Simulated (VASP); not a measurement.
# NiO (Fm-3m) in VASP: relaxation of cell and atoms with PBE

Aim: the relaxation of cell and atoms of NiO with PBE.

Everything below comes from runs of VASP 6.6.1. Logs are shortened: lines on timing, memory, paths and dates and some standing lists are left out, and cuts for length are marked.

## Step 1: The cell of the first run

The structure is cubic, space group Fm-3m (No. 225). Conventional cell: a = 4.233 Å, b = 4.233 Å, c = 4.233 Å, α = 90.00°, β = 90.00°, γ = 90.00°. Ni (site symmetry m-3m) has 6 O at 2.12 Å within 2.8 Å. Within 2.8 Å of O (site symmetry m-3m) lie 6 Ni at 2.12 Å.

## Step 2: Relaxation of cell and atoms, PBE, collinear spin, antiferromagnetic start

File INCAR:

```
SYSTEM = NiO
PREC = Accurate
ENCUT = 600
EDIFF = 1E-7
ISMEAR = -1
SIGMA = 0.05
LREAL = .False.
LASPH = .True.
NELM = 200
ALGO = Normal
ISIF = 3
LWAVE = .False.
LCHARG = .False.
ISPIN = 2
MAGMOM = 2 -2 0 0
LORBIT = 11
LMAXMIX = 4
GGA = PE
IBRION = 2
NSW = 50
EDIFFG = -0.01
GGA_COMPAT = .False.
NELMIN = 4
```

File KPOINTS:

```
Automatic mesh
0
Gamma
  2 2 2
  0 0 0
```

File POSCAR:

```
NiO
1.0
    4.2325500000      2.1162750000      2.1162750000
    2.1162750000      4.2325500000      2.1162750000
    2.1162750000      2.1162750000      4.2325500000
Ni O
2 2
Direct
    0.0000000000      0.0000000000      0.0000000000
    0.5000000000      0.5000000000      0.5000000000
    0.2500000000      0.2500000000      0.2500000000
    0.7500000000      0.7500000000      0.7500000000
```

Potentials or basis: VASP PAW PBE potentials, release 64 (Ni, O).

Command:

```
cat potpaw_PBE.64/Ni/POTCAR potpaw_PBE.64/O/POTCAR > POTCAR
mpirun -np 1 vasp_std > vasp.out
```

OUTCAR:

```text
SYSTEM = NiO
   PREC = Accurate
   ENCUT = 600
   EDIFF = 1E-7
   ISMEAR = -1
   LREAL = .False.
   LASPH = .True.
   NELM = 200
   ISIF = 3
   ISPIN = 2
   LORBIT = 11
   GGA = PE
   IBRION = 2
   NSW = 50
   EDIFFG = -0.01
   NELMIN = 4

 ion  position               nearest neighbor table
   1  0.000  0.000  0.000-   4 2.12   4 2.12   4 2.12   3 2.12   3 2.12   3 2.12   2 2.99   2 2.99
                             2 2.99   2 2.99   2 2.99   2 2.99
   2  0.500  0.500  0.500-   3 2.12   3 2.12   3 2.12   4 2.12   4 2.12   4 2.12   1 2.99   1 2.99
                             1 2.99   1 2.99   1 2.99   1 2.99
   3  0.250  0.250  0.250-   1 2.12   1 2.12   1 2.12   2 2.12   2 2.12   2 2.12
   4  0.750  0.750  0.750-   2 2.12   2 2.12   2 2.12   1 2.12   1 2.12   1 2.12

  LATTYP: Found a trigonal (rhomboedric) cell.
 ALAT       =     5.1837939054
 COS(alpha) =     0.8333333333

  Lattice vectors:

 A1 = (   4.2325500000,   2.1162750000,   2.1162750000)
 A2 = (   2.1162750000,   4.2325500000,   2.1162750000)
 A3 = (   2.1162750000,   2.1162750000,   4.2325500000)

Analysis of symmetry for initial positions (statically):
=====================================================================
 Subroutine PRICEL returns following result:

  LATTYP: Found a face centered cubic cell.
 ALAT       =     4.2325500000

  Lattice vectors:

 A1 = (   0.0000000000,  -2.1162750000,   2.1162750000)
 A2 = (  -2.1162750000,   0.0000000000,   2.1162750000)
 A3 = (  -2.1162750000,  -2.1162750000,   0.0000000000)

   2 primitive cells build up your supercell.

 Routine SETGRP: Setting up the symmetry group for a
 trigonal (rhombohedral) supercell.

 Subroutine GETGRP returns: Found 12 space group operations
 (whereof 12 operations were pure point group operations)
 out of a pool of 12 trial point group operations.

The static configuration has the point symmetry D_3d.

Analysis of symmetry for dynamics (positions and initial velocities):
=====================================================================
 Subroutine PRICEL returns following result:

  LATTYP: Found a face centered cubic cell.
 ALAT       =     4.2325500000

  Lattice vectors:

 A1 = (   0.0000000000,  -2.1162750000,   2.1162750000)
 A2 = (  -2.1162750000,   0.0000000000,   2.1162750000)
 A3 = (  -2.1162750000,  -2.1162750000,   0.0000000000)

   2 primitive cells build up your supercell.

 Routine SETGRP: Setting up the symmetry group for a
 trigonal (rhombohedral) supercell.

 Subroutine GETGRP returns: Found 12 space group operations
 (whereof 12 operations were pure point group operations)
 out of a pool of 12 trial point group operations.

The dynamic configuration has the point symmetry D_3d.

Analysis of structural, dynamic, and magnetic symmetry:
=====================================================================
 Subroutine PRICEL returns following result:

  LATTYP: Found a face centered cubic cell.
 ALAT       =     4.2325500000

  Lattice vectors:

 A1 = (   0.0000000000,  -2.1162750000,   2.1162750000)
 A2 = (  -2.1162750000,   0.0000000000,   2.1162750000)
 A3 = (  -2.1162750000,  -2.1162750000,   0.0000000000)

   2 primitive cells build up your supercell.

 Routine SETGRP: Setting up the symmetry group for a
 trigonal (rhombohedral) supercell.

 Subroutine GETGRP returns: Found 12 space group operations
 (whereof 12 operations were pure point group operations)
 out of a pool of 12 trial point group operations.

The overall configuration has the point symmetry D_3d.

 Subroutine INISYM returns: Found 12 space group operations
 (whereof 12 operations are pure point group operations),
 and found     2 'primitive' translations

----------------------------------------------------------------------------------------

                                     Primitive cell

  volume of cell :      18.9560

  direct lattice vectors                    reciprocal lattice vectors
     0.000000000 -2.116275000  2.116275000     0.236264191 -0.236264191  0.236264191
    -2.116275000  0.000000000  2.116275000    -0.236264191  0.236264191  0.236264191
    -2.116275000 -2.116275000  0.000000000    -0.236264191 -0.236264191 -0.236264191

  length of vectors
     2.992864807  2.992864807  2.992864807     0.409221582  0.409221582  0.409221582

  position of ions in fractional coordinates (direct lattice)
     0.000000000  0.000000000  0.000000000
     0.500000000  0.500000000  0.500000000

  ion indices of the primitive-cell ions
   primitive index   ion index
                 1           1
                 2           3

----------------------------------------------------------------------------------------

 KPOINTS: Automatic mesh

Automatic generation of k-mesh.
 Grid dimensions read from file:
 generate k-points for:    2    2    2

 Generating k-lattice:

  Cartesian coordinates                     Fractional coordinates (reciprocal lattice)
     0.177198143 -0.059066048 -0.059066048     0.500000000 -0.000000000 -0.000000000
    -0.059066048  0.177198143 -0.059066048    -0.000000000  0.500000000 -0.000000000
    -0.059066048 -0.059066048  0.177198143    -0.000000000 -0.000000000  0.500000000

  Length of vectors
     0.195899918  0.195899918  0.195899918

  Shift w.r.t. Gamma in fractional coordinates (k-lattice)
     0.000000000  0.000000000  0.000000000

 Subroutine IBZKPT returns following result:
 ===========================================

 Found      4 irreducible k-points:

 Following reciprocal coordinates:
            Coordinates               Weight
  0.000000  0.000000  0.000000      1.000000
  0.500000  0.000000  0.000000      3.000000
  0.500000  0.500000  0.000000      3.000000
  0.500000  0.500000  0.500000      1.000000
   k-points           NKPTS =      4   k-points in BZ     NKDIM =      4   number of bands    NBANDS=     20
   number of dos      NEDOS =    301   number of ions     NIONS =      4
   total plane-waves  NPLWV =  74088
   dimension x,y,z NGX =    42 NGY =   42 NGZ =   42
   dimension x,y,z NGXF=    84 NGYF=   84 NGZF=   84
   ions per type =               2   2
   NGX,Y,Z   is equivalent  to a cutoff of  13.47, 13.47, 13.47 a.u.
   NGXF,Y,Z  is equivalent  to a cutoff of  26.94, 26.94, 26.94 a.u.
 SYSTEM =  NiO
   PREC   = accura    normal or accurate (medium, high low for compatibility)
   ISTART =      0    job   : 0-new  1-cont  2-samecut
   ICHARG =      2    charge: 1-file 2-atom 10-const
   ISPIN  =      2    spin polarized calculation?
   LNONCOLLINEAR =      F non collinear calculations
   LSORBIT =      F    spin-orbit coupling
   LASPH  =      T    aspherical Exc in radial PAW
   ENCUT  =  600.0 eV  44.10 Ry    6.64 a.u.  10.35 10.35 10.35*2*pi/ulx,y,z
   NELM   =    200;   NELMIN=  4; NELMDL= -5     # of ELM steps
   EDIFF  = 0.1E-06   stopping-criterion for ELM
   LREAL  =      F    real-space projection
   EDIFFG = -.1E-01   stopping-criterion for IOM
   NSW    =     50    number of steps for IOM
   IBRION =      2    ionic relax: 0-MD 1-quasi-New 2-CG
   NFREE  =      1    steps in history (QN), initial steepest desc. (CG)
   ISIF   =      3    stress and relaxation
   ISYM   =      2    0-nonsym 1-usesym 2-fastsym
   POTIM  = 0.5000    time-step for ionic-motion
   TEBEG  =    0.0;   TEEND  =   0.0 temperature during run
   PSTRESS=    0.0 pullay stress
   NELECT =      32.0000    total number of electrons
   NUPDOWN=      -1.0000    fix difference up-down
   EMIN   =  10.00;   EMAX   =-10.00  energy-range for DOS
   EFERMI =   0.00;   METHOD = LEGACY
   ISMEAR =    -1;   SIGMA  =   0.05  broadening in eV -4-tet -1-fermi 0-gaus
   EFERMI_NEDOS =   21; number of points for ismear=-14 and -15
   IALGO  =     38    algorithm
   IMIX   =      4    mixing-type and parameters
     AMIX     =   0.40;   BMIX     =  1.00
     AMIX_MAG =   1.60;   BMIX_MAG =  1.00
  volume/ion in A,a.u.               =       9.48        63.96
  Fermi-wavevector in a.u.,A,eV,Ry     =   1.547151  2.923692 32.567946  2.393676
  Thomas-Fermi vector in A             =   2.652285
   LORBIT       =     11    0 simple, 1 ext, 2 COOP (PROOUT), +10 PAW based schemes
   GGA     = PE    functional components
   LHFCALC =     F    Hartree Fock is set to
   AEXX    =    0.0000 exact exchange contribution
   IVDW    =     0    specifies the selected vdW correction
   LEPSILON=     F    determine dielectric tensor
   LRPA    =     F    only Hartree local field effects (RPA)
 conjugate gradient relaxation of ions
 spin polarized calculation
  energy-cutoff  :      600.00
  volume of cell :       37.91
 maximum number of plane-waves:      1274
 NGX is ok and might be reduce to    42

--------------------------------------- Ionic step        1  -------------------------------------------

 number of electron      31.9999993 magnetization      -0.0000000

 number of electron      31.9999993 magnetization       0.0000000

 Free energy of the ion-electron system (eV)
  ---------------------------------------------------
  ext. energy  EPLUGINS =         0.00000000
  ---------------------------------------------------
  free energy    TOTEN  =       -23.16235090 eV

  energy without entropy =      -23.16235018  energy(sigma->0) =      -23.16235054

------------------------ aborting loop because EDIFF is reached ----------------------------------------

  FORCE on cell =-STRESS in cart. coord.  units (eV):
  Direction    XX          YY          ZZ          XY          YZ          ZX
  --------------------------------------------------------------------------------------
  -------------------------------------------------------------------------------------
  Total       -1.4755863     -1.4755863     -1.4755863     -1.1664773     -1.1664773     -1.1664773
  in kB      -62.3589652    -62.3589652    -62.3589652    -49.2958728    -49.2958728    -49.2958728
  external PRESSURE =     -62.3589652 kB  Pullay stress =       0.0000000 kB
[... 227 lines left out ...]
 number of electron      32.0000006 magnetization       0.0000000

 number of electron      32.0000006 magnetization      -0.0000000

 Free energy of the ion-electron system (eV)
  ---------------------------------------------------
  ext. energy  EPLUGINS =         0.00000000
  ---------------------------------------------------
  free energy    TOTEN  =       -23.31436076 eV

  energy without entropy =      -23.31435989  energy(sigma->0) =      -23.31436032

 E-fermi :   8.1902     XC(G=0): -12.6982

 val. band max:        7.4947383245   @ k =   0.5000   0.5000   0.5000
 cond. band min:       8.9136901984   @ k =   0.5000   0.0000   0.0000
 fundamental gap:      1.4189518739
 Fermi energy:         8.1902017381

 spin component 1

 k-point     1 :       0.0000    0.0000    0.0000
  band No.  band energies     occupation
      1     -12.2840      1.00000
      2     -10.6047      1.00000
      3       0.1466      1.00000
      4       2.1433      1.00000
      5       2.1434      1.00000
      6       4.9384      1.00000
[... 68 lines left out ...]
      6       2.7814      1.00000
[... 12 lines left out ...]
     19      12.3774      0.00000
     20      12.5192      0.00000
 Fermi energy:         8.1902017381

 spin component 2

 k-point     1 :       0.0000    0.0000    0.0000
  band No.  band energies     occupation
      1     -12.2840      1.00000
      2     -10.6047      1.00000
      3       0.1466      1.00000
      4       2.1433      1.00000
      5       2.1434      1.00000
      6       4.9384      1.00000
[... 112 lines left out ...]
  FREE ENERGIE OF THE ION-ELECTRON SYSTEM (eV)
  ---------------------------------------------------
  free  energy   TOTEN  =       -23.3143607574 eV

  energy  without entropy=      -23.3143598908  energy(sigma->0) =      -23.31436032

 reached required accuracy - stopping structural energy minimisation

 total charge

# of ion       s       p       d       tot
------------------------------------------
    1        0.310   0.398   8.308   9.015
    2        0.310   0.398   8.308   9.015
    3        1.551   3.418   0.000   4.969
    4        1.551   3.418   0.000   4.969
--------------------------------------------------
tot          3.721   7.632  16.615  27.968

 magnetization (x)

# of ion       s       p       d       tot
------------------------------------------
    1        0.001  -0.015   1.293   1.279
    2       -0.001   0.015  -1.293  -1.279
    3        0.000   0.000   0.000   0.000
    4        0.000   0.000   0.000   0.000
--------------------------------------------------
tot          0.000   0.000   0.000   0.000
```

Run time: 3.2 min. Hardware: 1 thread of Intel Xeon (Emerald Rapids), shared host; peak memory 0.32 GiB.

Results:

```
Free energy                                           : -23.3144 eV
Relaxed volume                                        : 9.06 Å³/atom
Relaxed cell                                          : a = 4.829 Å, b = 4.829 Å, c = 4.829 Å, α = 36.82°, β = 36.82°, γ = 36.82°
Space group after relaxing (to 0.1 Å)                 : R-3m (No. 166)
Energy gained by relaxing                             : 38.0 meV/atom
Ionic steps                                           : 7
Pressure after relaxing                               : 0.1 GPa
Band gap on the k mesh                                : 1.42 eV
Net moment                                            : 0.00 μB per cell
Site moments                                          : Ni +1.28, -1.28; O +0.00 μB
Valence electrons inside the program's atomic spheres : Ni 9.02; O 4.97
```

The path:
| step | energy change (eV) | largest force (eV/Å) | pressure (GPa) | volume (Å³) |
| --- | --- | --- | --- | --- |
| 1 | 0.0000 | 0.0000 | -6.24 | 37.91 |
| 2 | -0.1043 | 0.0000 | 3.28 | 35.90 |
| 3 | -0.1062 | 0.0000 | 4.74 | 35.64 |
| 4 | -0.1507 | 0.0000 | 0.47 | 36.22 |
| 5 | -0.1519 | 0.0000 | -0.38 | 36.33 |
| 6 | -0.1519 | 0.0000 | -0.30 | 36.32 |
| 7 | -0.1520 | 0.0000 | 0.13 | 36.24 |

Final structure:
```
CELL_PARAMETERS angstrom
4.03413 1.87708 1.87708
1.87708 4.03413 1.87708
1.87708 1.87708 4.03413
ATOMIC_POSITIONS crystal
Ni 0.00000 0.00000 0.00000
Ni 0.50000 0.50000 0.50000
O 0.25000 0.25000 0.25000
O 0.75000 0.75000 0.75000
```

Levels at points of the mesh, in eV from the valence-band top:
Spin up:
```
           k point  band 13  band 14  band 15  band 16  band 17  band 18  band 19  band 20
(0.00, 0.00, 0.00)    -1.43    -0.50    -0.50    -0.08     2.14     2.14     2.19     5.59
(0.50, 0.00, 0.00)    -0.43    -0.38    -0.27    -0.26     1.42     1.47     7.86     8.02
(0.50, 0.50, 0.00)    -0.74    -0.33    -0.29    -0.14     1.99     2.12     6.33     6.87
(0.50, 0.50, 0.50)    -0.82    -0.63     0.00     0.00     1.56     1.56     4.88     5.02
```
Spin down:
| k point | band 13 | band 14 | band 15 | band 16 | band 17 | band 18 | band 19 | band 20 |
| --- | --- | --- | --- | --- | --- | --- | --- | --- |
| (0.00, 0.00, 0.00) | -1.43 | -0.50 | -0.50 | -0.08 | 2.14 | 2.14 | 2.19 | 5.59 |
| (0.50, 0.00, 0.00) | -0.43 | -0.38 | -0.27 | -0.26 | 1.42 | 1.47 | 7.86 | 8.02 |
| (0.50, 0.50, 0.00) | -0.74 | -0.33 | -0.29 | -0.14 | 1.99 | 2.12 | 6.33 | 6.87 |
| (0.50, 0.50, 0.50) | -0.82 | -0.63 | 0.00 | 0.00 | 1.56 | 1.56 | 4.88 | 5.02 |

Caveat: the k points lie up to 1.21 Å⁻¹ apart in the final cell, too coarse for converged energies, forces and pressures. A k mesh can miss the band edges.
